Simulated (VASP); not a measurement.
# MoSeS in VASP: single point with LDA

Aim: the single point of MoSeS with LDA.

Everything below comes from runs of VASP 6.6.1. Logs are shortened: lines on timing, memory, paths and dates and some standing lists are left out, and cuts for length are marked.

### 1 The cell of the first run

The cell holds a slab with vacuum, 3 atoms: a = 3.181 Å, b = 3.181 Å, c = 24.954 Å, α = 90.00°, β = 90.00°, γ = 120.00°.

### 2 Single point, LDA

Contents of INCAR:

```
PREC     = Accurate       # precision mode
ENCUT    = 400            # plane-wave cutoff, eV
EDIFF    = 1E-6           # SCF threshold, eV
ISMEAR   = 0              # smearing method
SIGMA    = 0.04           # smearing width, eV
LREAL    = False          # projectors in reciprocal space
LASPH    = True           # aspherical terms in the spheres
NELM     = 120            # most SCF steps
ALGO     = Normal         # electronic algorithm
ISIF     = 2              # what is computed and relaxed
LWAVE    = False          # write WAVECAR
LCHARG   = True           # write CHGCAR
LDIPOL   = True         
IDIPOL   = 3            
DIPOL    = 0.5 0.5 0.615
LELF     = True           # ELF
LVHAR    = True         
LVACPOTAV= True         
NBANDS   = 20             # bands
GGA_COMPAT= False        
NELMDL   = -8
```

Contents of KPOINTS:

```
regular mesh
0
Gamma
  12 12 1
```

Contents of POSCAR:

```
MoSeS
1.0
    3.1813231533      0.0000000000      0.0000000000
   -1.5906615767      2.7551066684      0.0000000000
    0.0000000000      0.0000000000     24.9540815888
S Mo Se
1 1 1
Direct
    0.6666666667      0.3333333333      0.5485347256
    0.3333333333      0.6666666667      0.6140796500
    0.6666666667      0.3333333333      0.6812931031
```

Potentials or basis: VASP PAW LDA potentials, release 64 (S, Mo_sv, Se).

Launch:

```console
$ cat potpaw_LDA.64/S/POTCAR potpaw_LDA.64/Mo_sv/POTCAR potpaw_LDA.64/Se/POTCAR > POTCAR
$ mpirun -np 1 vasp_std > vasp.out
```

OUTCAR:

```text
PREC = Accurate
   ENCUT = 400
   EDIFF = 1E-6
   ISMEAR = 0
   LREAL = False
   LASPH = True
   NELM = 120
   ISIF = 2
   NELMDL = -8

 ion  position               nearest neighbor table
   1  0.667  0.333  0.549-   2 2.46   2 2.46   2 2.46
   2  0.333  0.667  0.614-   1 2.46   1 2.46   1 2.46   3 2.49   3 2.49   3 2.49
   3  0.667  0.333  0.681-   2 2.49   2 2.49   2 2.49

  LATTYP: Found a hexagonal cell.
 ALAT       =     3.1813231533
 C/A-ratio  =     7.8439317184

  Lattice vectors:

 A1 = (   3.1813231533,   0.0000000000,   0.0000000000)
 A2 = (  -1.5906615767,   2.7551066684,   0.0000000000)
 A3 = (   0.0000000000,   0.0000000000,  24.9540815888)

Analysis of symmetry for initial positions (statically):
=====================================================================
 Subroutine PRICEL returns:
 Original cell was already a primitive cell.

 Routine SETGRP: Setting up the symmetry group for a
 hexagonal supercell.

 Subroutine GETGRP returns: Found  6 space group operations
 (whereof  6 operations were pure point group operations)
 out of a pool of 24 trial point group operations.

The static configuration has the point symmetry C_3v.

Analysis of symmetry for dynamics (positions and initial velocities):
=====================================================================
 Subroutine PRICEL returns:
 Original cell was already a primitive cell.

 Routine SETGRP: Setting up the symmetry group for a
 hexagonal supercell.

 Subroutine GETGRP returns: Found  6 space group operations
 (whereof  6 operations were pure point group operations)
 out of a pool of 24 trial point group operations.

The dynamic configuration has the point symmetry C_3v.

 Subroutine INISYM returns: Found  6 space group operations
 (whereof  6 operations are pure point group operations),
 and found     1 'primitive' translations

----------------------------------------------------------------------------------------

                                     Primitive cell

  volume of cell :     218.7196

  direct lattice vectors                    reciprocal lattice vectors
     3.181323153  0.000000000  0.000000000     0.314334619  0.181481177  0.000000000
    -1.590661577  2.755106668  0.000000000     0.000000000  0.362962353  0.000000000
     0.000000000  0.000000000 24.954081589     0.000000000  0.000000000  0.040073605

  length of vectors
     3.181323153  3.181323153 24.954081589     0.362962353  0.362962353  0.040073605

  position of ions in fractional coordinates (direct lattice)
     0.666666667  0.333333333  0.548534726
     0.333333333  0.666666667  0.614079650
     0.666666667  0.333333333  0.681293103

  ion indices of the primitive-cell ions
   primitive index   ion index
                 1           1
                 2           2
                 3           3

----------------------------------------------------------------------------------------

 KPOINTS: regular mesh

Automatic generation of k-mesh.
 Grid dimensions read from file:
 generate k-points for:   12   12    1

 Generating k-lattice:

  Cartesian coordinates                     Fractional coordinates (reciprocal lattice)
     0.026194552  0.015123431  0.000000000     0.083333333  0.000000000  0.000000000
     0.000000000  0.030246863  0.000000000     0.000000000  0.083333333  0.000000000
     0.000000000  0.000000000  0.040073605     0.000000000  0.000000000  1.000000000

  Length of vectors
     0.030246863  0.030246863  0.040073605

  Shift w.r.t. Gamma in fractional coordinates (k-lattice)
     0.000000000  0.000000000  0.000000000

 Subroutine IBZKPT returns following result:
 ===========================================

 Found     19 irreducible k-points:

 Following reciprocal coordinates:
            Coordinates               Weight
  0.000000  0.000000  0.000000      1.000000
  0.083333  0.000000  0.000000      6.000000
  0.166667 -0.000000  0.000000      6.000000
  0.250000  0.000000  0.000000      6.000000
  0.333333 -0.000000  0.000000      6.000000
  0.416667 -0.000000  0.000000      6.000000
[... 11 lines left out ...]
  0.333333  0.250000  0.000000     12.000000
  0.333333  0.333333  0.000000      2.000000
   k-points           NKPTS =     19   k-points in BZ     NKDIM =     19   number of bands    NBANDS=     20
   number of dos      NEDOS =    301   number of ions     NIONS =      3
   total plane-waves  NPLWV =  96768
   dimension x,y,z NGX =    24 NGY =   24 NGZ =  168
   dimension x,y,z NGXF=    48 NGYF=   48 NGZF=  336
   ions per type =               1   1   1
   NGX,Y,Z   is equivalent  to a cutoff of  12.54, 12.54, 11.19 a.u.
   NGXF,Y,Z  is equivalent  to a cutoff of  25.08, 25.08, 22.38 a.u.
 SYSTEM =  unknown system
   PREC   = accura    normal or accurate (medium, high low for compatibility)
   ISTART =      0    job   : 0-new  1-cont  2-samecut
   ICHARG =      2    charge: 1-file 2-atom 10-const
   ISPIN  =      1    spin polarized calculation?
   LNONCOLLINEAR =      F non collinear calculations
   LSORBIT =      F    spin-orbit coupling
   LASPH  =      T    aspherical Exc in radial PAW
   ENCUT  =  400.0 eV  29.40 Ry    5.42 a.u.   5.19  5.19 40.69*2*pi/ulx,y,z
   NELM   =    120;   NELMIN=  2; NELMDL= -8     # of ELM steps
   EDIFF  = 0.1E-05   stopping-criterion for ELM
   LREAL  =      F    real-space projection
   EDIFFG = 0.1E-04   stopping-criterion for IOM
   NSW    =      0    number of steps for IOM
   IBRION =     -1    ionic relax: 0-MD 1-quasi-New 2-CG
   NFREE  =      0    steps in history (QN), initial steepest desc. (CG)
   ISIF   =      2    stress and relaxation
   ISYM   =      2    0-nonsym 1-usesym 2-fastsym
   POTIM  = 0.5000    time-step for ionic-motion
   TEBEG  =    0.0;   TEEND  =   0.0 temperature during run
   PSTRESS=    0.0 pullay stress
   NELECT =      26.0000    total number of electrons
   NUPDOWN=      -1.0000    fix difference up-down
   EMIN   =  10.00;   EMAX   =-10.00  energy-range for DOS
   EFERMI =   0.00;   METHOD = LEGACY
   ISMEAR =     0;   SIGMA  =   0.04  broadening in eV -4-tet -1-fermi 0-gaus
   EFERMI_NEDOS =   21; number of points for ismear=-14 and -15
   IALGO  =     38    algorithm
   IMIX   =      4    mixing-type and parameters
     AMIX     =   0.40;   BMIX     =  1.00
     AMIX_MAG =   1.60;   BMIX_MAG =  1.00
  volume/ion in A,a.u.               =      72.91       492.00
  Fermi-wavevector in a.u.,A,eV,Ry     =   0.804952  1.521139  8.815865  0.647948
  Thomas-Fermi vector in A             =   1.913105
   LORBIT       =      0    0 simple, 1 ext, 2 COOP (PROOUT), +10 PAW based schemes
   GGA     = CA    functional components
   LHFCALC =     F    Hartree Fock is set to
   AEXX    =    0.0000 exact exchange contribution
   IVDW    =     0    specifies the selected vdW correction
   LEPSILON=     F    determine dielectric tensor
   LRPA    =     F    only Hartree local field effects (RPA)
 non-spin polarized calculation
 Gauss-broadening in eV      SIGMA  =   0.04
  energy-cutoff  :      400.00
  volume of cell :      218.72
 maximum number of plane-waves:      4003
 NGX is ok and might be reduce to    24
   NGX = 11   NGY = 11   NGZ = 81

 dipolmoment           0.000000      0.000000      0.000020 electrons x Angstroem

 number of electron      26.0000003 magnetization

 dipolmoment           0.000000      0.000000     -0.029614 electrons x Angstroem

 Free energy of the ion-electron system (eV)
  ---------------------------------------------------
  ext. energy  EPLUGINS =         0.00000000
  ---------------------------------------------------
  free energy    TOTEN  =       -23.30571211 eV

  energy without entropy =      -23.30571211  energy(sigma->0) =      -23.30571211

 E-fermi :  -2.3757     XC(G=0):  -3.2782

 val. band max:       -2.6197466269   @ k =   0.3333   0.3333   0.0000
 cond. band min:      -1.0302850076   @ k =   0.1667   0.1667   0.0000
 fundamental gap:      1.5894616192
 Fermi energy:        -2.3757194994

 k-point     1 :       0.0000    0.0000    0.0000
  band No.  band energies     occupation
      1     -63.0765      2.00000
      2     -37.4618      2.00000
      3     -37.1804      2.00000
      4     -37.1804      2.00000
      5     -17.0290      2.00000
      6     -15.6250      2.00000
[... 12 lines left out ...]
     19       2.9936      0.00000
     20       3.1921      0.00000

 k-point     2 :       0.0833    0.0000    0.0000
  band No.  band energies     occupation
      1     -63.0740      2.00000
      2     -37.4566      2.00000
      3     -37.2060      2.00000
      4     -37.1862      2.00000
      5     -16.9253      2.00000
      6     -15.5665      2.00000
[... 12 lines left out ...]
     19       3.1631      0.00000
     20       3.3459      0.00000

 k-point     3 :       0.1667   -0.0000    0.0000
  band No.  band energies     occupation
      1     -63.0669      2.00000
      2     -37.4426      2.00000
      3     -37.2756      2.00000
      4     -37.2022      2.00000
      5     -16.6285      2.00000
      6     -15.3985      2.00000
[... 12 lines left out ...]
     19       3.5723      0.00000
     20       3.7635      0.00000

 k-point     4 :       0.2500    0.0000    0.0000
  band No.  band energies     occupation
      1     -63.0573      2.00000
      2     -37.4235      2.00000
      3     -37.3696      2.00000
      4     -37.2240      2.00000
      5     -16.1850      2.00000
      6     -15.1449      2.00000
[... 12 lines left out ...]
     19       4.1583      0.00000
     20       4.4252      0.00000

 k-point     5 :       0.3333   -0.0000    0.0000
  band No.  band energies     occupation
      1     -63.0476      2.00000
      2     -37.4625      2.00000
      3     -37.4037      2.00000
      4     -37.2456      2.00000
      5     -15.6825      2.00000
      6     -14.8508      2.00000
[... 12 lines left out ...]
     19       4.7229      0.00000
     20       4.9124      0.00000

 k-point     6 :       0.4167   -0.0000    0.0000
  band No.  band energies     occupation
      1     -63.0405      2.00000
      2     -37.5293      2.00000
      3     -37.3896      2.00000
      4     -37.2615      2.00000
      5     -15.2658      2.00000
      6     -14.5911      2.00000
[... 12 lines left out ...]
     19       4.7613      0.00000
     20       4.9019      0.00000

 k-point     7 :       0.5000    0.0000    0.0000
  band No.  band energies     occupation
      1     -63.0379      2.00000
      2     -37.5534      2.00000
      3     -37.3844      2.00000
      4     -37.2672      2.00000
      5     -15.1019      2.00000
      6     -14.4793      2.00000
[... 12 lines left out ...]
     19       4.9315      0.00000
     20       5.1492      0.00000
[... 162 lines left out ...]
 k-point    15 :       0.3333    0.1667    0.0000
  band No.  band energies     occupation
      1     -63.0379      2.00000
      2     -37.5069      2.00000
      3     -37.3845      2.00000
      4     -37.3157      2.00000
      5     -15.1221      2.00000
      6     -14.4822      2.00000
[... 12 lines left out ...]
     19       5.4539      0.00000
     20       5.8750      0.00000

 k-point    16 :       0.4167    0.1667    0.0000
  band No.  band energies     occupation
      1     -63.0357      2.00000
      2     -37.5229      2.00000
      3     -37.3799      2.00000
      4     -37.3258      2.00000
      5     -14.9793      2.00000
      6     -14.3788      2.00000
[... 12 lines left out ...]
     19       6.0158      0.00000
     20       6.1988      0.00000

 k-point    17 :       0.2500    0.2500    0.0000
  band No.  band energies     occupation
      1     -63.0379      2.00000
      2     -37.4847      2.00000
      3     -37.3844      2.00000
      4     -37.3384      2.00000
      5     -15.1289      2.00000
      6     -14.4829      2.00000
[... 12 lines left out ...]
     19       5.3499      0.00000
     20       5.7933      0.00000

 k-point    18 :       0.3333    0.2500    0.0000
  band No.  band energies     occupation
      1     -63.0344      2.00000
      2     -37.4890      2.00000
      3     -37.3775      2.00000
      4     -37.3758      2.00000
      5     -14.9076      2.00000
      6     -14.3188      2.00000
[... 12 lines left out ...]
     19       5.2478      0.00000
     20       6.2624      0.00000

 k-point    19 :       0.3333    0.3333    0.0000
  band No.  band energies     occupation
      1     -63.0331      2.00000
      2     -37.4593      2.00000
      3     -37.4209      2.00000
      4     -37.3748      2.00000
      5     -14.8279      2.00000
      6     -14.2545      2.00000
[... 12 lines left out ...]
     19       4.4046      0.00000
     20       6.5944      0.00000

------------------------ aborting loop because EDIFF is reached ----------------------------------------

  FORCE on cell =-STRESS in cart. coord.  units (eV):
  Direction    XX          YY          ZZ          XY          YZ          ZX
  --------------------------------------------------------------------------------------
  -------------------------------------------------------------------------------------
  Total       -0.8536686     -0.8536686     -2.7639555      0.0000000      0.0000000      0.0000000
  in kB       -6.2533404     -6.2533404    -20.2466811      0.0000000      0.0000000      0.0000000
  external PRESSURE =     -10.9177873 kB  Pullay stress =       0.0000000 kB

 VOLUME and BASIS-vectors are now :
 -----------------------------------------------------------------------------
  energy-cutoff  :      400.00
  volume of cell :      218.72
      direct lattice vectors                 reciprocal lattice vectors
     3.181323153  0.000000000  0.000000000     0.314334619  0.181481177  0.000000000
    -1.590661577  2.755106668  0.000000000     0.000000000  0.362962353  0.000000000
     0.000000000  0.000000000 24.954081589     0.000000000  0.000000000  0.040073605

 POSITION                                       TOTAL-FORCE (eV/Angst)
 -----------------------------------------------------------------------------------
      1.59066      0.91837     13.68818        -0.000000     -0.000000      1.740602
     -0.00000      1.83674     15.32379         0.000000     -0.000000     -1.846819
      1.59066      0.91837     17.00104        -0.000000      0.000000      0.106217
 -----------------------------------------------------------------------------------
    total drift:                                0.000000      0.000000      0.000580

  FREE ENERGIE OF THE ION-ELECTRON SYSTEM (eV)
  ---------------------------------------------------
  free  energy   TOTEN  =       -23.3057121105 eV

  energy  without entropy=      -23.3057121105  energy(sigma->0) =      -23.30571211

 vacuum level on the upper side and lower side of the slab         2.863         3.474
```

Wall time 1.9 min (1 thread of Intel Xeon 8481C, shared host); peak memory 0.26 GiB.

Results:

| Item | Value |
| --- | --- |
| Free energy | -23.3057 eV |
| Largest force | 1.847 eV/Å |
| Band gap on the k mesh | 1.59 eV (least direct gap 1.83 eV) |

Forces in eV/Å, atoms in the order of the input:
```
S    0.000  0.000  1.741
Mo   0.000  0.000 -1.847
Se   0.000  0.000  0.106
```

Levels at points of the mesh, in eV from the valence-band top:
| k point | band 9 | band 10 | band 11 | band 12 | band 13 | band 14 | band 15 | band 16 | band 17 | band 18 |
| --- | --- | --- | --- | --- | --- | --- | --- | --- | --- | --- |
| (0.00, 0.00, 0.00) | -2.16 | -2.11 | -1.08 | -1.08 | -0.45 | 2.72 | 2.72 | 3.39 | 3.39 | 4.91 |
| (0.50, 0.00, 0.00) | -3.96 | -2.83 | -2.09 | -0.73 | -0.58 | 2.28 | 2.62 | 3.66 | 4.17 | 5.80 |
